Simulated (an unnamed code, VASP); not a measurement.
**BeGeSb2 in VASP and in the unnamed code**

POSCAR

```
BeGeSb2
1.0
    4.1745184527      0.0000000000      0.0000000000
    0.0000000000      4.1745184527      0.0000000000
    0.0000000000      0.0000000000      5.8346868276
Be Sb Ge
1 2 1
Direct
    0.0000000000      0.0000000000      0.0000000000
    0.0000000000      0.5000000000      0.2194401828
    0.5000000000      0.0000000000      0.7805598172
    0.5000000000      0.5000000000      0.5000000000
```

Contents of INCAR.step1:

```
  PREC = Accurate
  ENCUT = 520
  EDIFF = 1E-5
  ISMEAR = -1
  SIGMA = 0.02
  LREAL = False
  LASPH = True
  NELM = 100
  ALGO = Normal
  ISIF = 2
  LWAVE = True
  LCHARG = False
  NBANDS = 21
  GGA = PE
```

INCAR.step2

```
  PREC = Accurate
  ENCUT = 520
  EDIFF = 1E-6
  ISMEAR = -1
  SIGMA = 0.02
  LREAL = False
  LASPH = True
  NELM = 100
  ALGO = Normal
  ISIF = 2
  LWAVE = False
  LCHARG = False
  GGA = PE
  LHFCALC = True
  HFSCREEN = 0.2079
  PRECFOCK = Normal
  NBANDS = 21
  ISTART = 1
```

Contents of KPOINTS:

```
regular mesh
0
Gamma
  4 4 2
```

Input for the unnamed code:

```yaml
crystal:
  lattice:
    - [4.1745184527, 0.0, 0.0]
    - [0.0, 4.1745184527, 0.0]
    - [0.0, 0.0, 5.8346868276]
  atoms:
    - { symbol: Be, position: [0.0, 0.0, 0.0] }
    - { symbol: Sb, position: [0.0, 0.5, 0.2194401828] }
    - { symbol: Ge, position: [0.5, 0.5, 0.5] }
    - { symbol: Sb, position: [0.5, 0.0, 0.7805598172] }
kpoints:
  mp_grid: { grid: [4, 4, 2] }
hamiltonian:
  xc: hse06
scf:
  occupations: { method: fermi_dirac, width: 0.02 }
  n_extra_bands: 5
output:
  forces: true
  stress: true
  eigenvalues: true
  write_density: true
  write_potential: true
  elf: true
  volumetric_format: npy
```

Alike in both runs: task single point; functional HSE06; k mesh 4 × 4 × 2; occupations fermi-dirac, width 0.02 eV; no spin polarisation.

```csv
,VASP,unnamed code
version,VASP 6.6.1,unnamed code
potentials or method,"VASP PAW PBE potentials, release 64 (Be, Sb, Ge_d)","plane waves, PAW"
plane-wave cutoff (eV),520,420
valence electrons in the cell,26,46
```

```tsv
	VASP	unnamed code	unnamed code less VASP
pressure (GPa)	-1.1	-0.5	+0.54
rms of the force components (eV/Å)	0.038	0.049	+0.0113
```

VASP's potentials hold 26 valence electrons a cell and the unnamed code's 46, so a difference there can come from the potentials and not from the codes. The unnamed code's warnings: filled band counts differ across k points, stress exchange threshold loose, stress scf threshold loose.

The k mesh is coarse, so the values compare programs but aren't converged. Neither program's run includes spin-orbit coupling.

Time and hardware:

- unnamed code: 19 s of wall time on 4 threads of an Arm Neoverse V1, started by `dft run input.yaml --threads 4 --pin off --max-ram 3686MiB --backend cpu --events-out ev --progress --plain --runs-dir out`.

Each time is that of a single run on a shared host, so it is rough. A time includes anything else that the run computed. The unnamed code was a development build. These times show the scale of the cost.
